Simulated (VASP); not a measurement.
Input of a VASP 6.6.1 run:

The input INCAR:

```
  PREC = Accurate
  ENCUT = 600
  EDIFF = 1E-6
  ISMEAR = 0
  SIGMA = 0.1
  LREAL = F
  LASPH = T
  NELM = 150
  ALGO = Normal
  ISIF = 3
  LWAVE = F
  LCHARG = F
  ISPIN = 2
  MAGMOM = 1 0 0 0 0 1 0 0 0 0
  LORBIT = 11
  LMAXMIX = 4
  GGA = PE
  IBRION = 2
  NSW = 90
  EDIFFG = -0.04
```

File KPOINTS:

```
regular mesh
0
Gamma
  4 4 4
```

POSCAR

```
PdAuC4N4
1.0
    5.9086026500      0.0000000000      0.0000000000
    0.0000000000      5.9086026500      0.0000000000
    0.0000000000      0.0000000000      5.9086026500
Pd C Au N
1 4 1 4
Direct
    0.5000000000      0.5000000000      0.5000000000
    0.1873167900      0.1873167900      0.1873167900
    0.1873167900      0.8126832100      0.8126832100
    0.8126832100      0.1873167900      0.8126832100
    0.8126832100      0.8126832100      0.1873167900
    0.0000000000      0.0000000000      0.0000000000
    0.3016415900      0.3016415900      0.3016415900
    0.3016415900      0.6983584100      0.6983584100
    0.6983584100      0.3016415900      0.6983584100
    0.6983584100      0.6983584100      0.3016415900
```

Potentials or basis: VASP PAW PBE potentials, release 64 (Pd, C, Au, N).

Run with:

```sh
$ cat potpaw_PBE.64/Pd/POTCAR potpaw_PBE.64/C/POTCAR potpaw_PBE.64/Au/POTCAR potpaw_PBE.64/N/POTCAR > POTCAR
$ mpirun -np 1 vasp_std > vasp.out
```

(1) What does it give for the space group after relaxing (to 0.1 Å)?

(2) Estimate the site moments.

(3) What does it give for the relaxed volume?

(4) Predict the relaxed cell.

## Answers

(1) P-43m (No. 215).

(2) Pd +1.27; C +0.07; Au +0.26; N +0.11 μB.

(3) 23.18 Å³/atom.

(4) a = 6.143 Å, b = 6.143 Å, c = 6.143 Å, α = 90.00°, β = 90.00°, γ = 90.00°.

The PBE cell relaxation behind this (10 atoms in its input) took 32 min of wall time on one MPI rank of virtual AMD Turin. The host was shared with other jobs.
